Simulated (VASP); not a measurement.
A run of VASP 6.6.1 is set up as follows.

Contents of INCAR:

```
SYSTEM = AgBr
PREC = Accurate
ENCUT = 500
EDIFF = 1E-6
ISMEAR = -1
SIGMA = 0.05
LREAL = .FALSE.
LASPH = .TRUE.
NELM = 200
ALGO = Normal
ISIF = 2
LWAVE = .FALSE.
LCHARG = .TRUE.
LMAXMIX = 4
LDAU = .TRUE.
LDAUTYPE = 2
LDAUL = 2 -1
LDAUU = 3.5 0
LDAUJ = 0 0
LDAUPRINT = 1
GGA = PE
LELF = .TRUE.
LVHAR = .TRUE.
NBANDS = 16
GGA_COMPAT = .FALSE.
```

KPOINTS

```
regular mesh
0
G
  8 8 8
  0 0 0
```

File POSCAR:

```
AgBr
1.0
    0.0000000000      2.8701500000      2.8701500000
    2.8701500000      0.0000000000      2.8701500000
    2.8701500000      2.8701500000      0.0000000000
Ag Br
1 1
Direct
    0.0000000000      0.0000000000      0.0000000000
    0.5000000000      0.5000000000      0.5000000000
```

Potentials or basis: VASP PAW PBE potentials, release 64 (Ag, Br).

The run is started by

```bash
$ cat potpaw_PBE.64/Ag/POTCAR potpaw_PBE.64/Br/POTCAR > POTCAR
$ mpirun -np 1 vasp_std > vasp.out
```

Task: Estimate the band gap on the k mesh.

Result: 1.28 eV (least direct gap 2.71 eV).

Task: Estimate the pressure.

Result: 2.2 GPa.

Eigenvalues of the final occupation matrices:
| site | spin | trace | eigenvalues |
| --- | --- | --- | --- |
| site 1 d | 1 | 4.76 | 0.95 0.95 0.95 0.96 0.96 |
| site 1 d | 2 | 4.76 | 0.95 0.95 0.95 0.96 0.96 |

A k mesh can miss the band edges.

Cost: the PBE+U single point behind this (2 atoms in its input) took 36 s on one MPI rank of Intel Xeon 8259CL. The host was shared with other jobs.
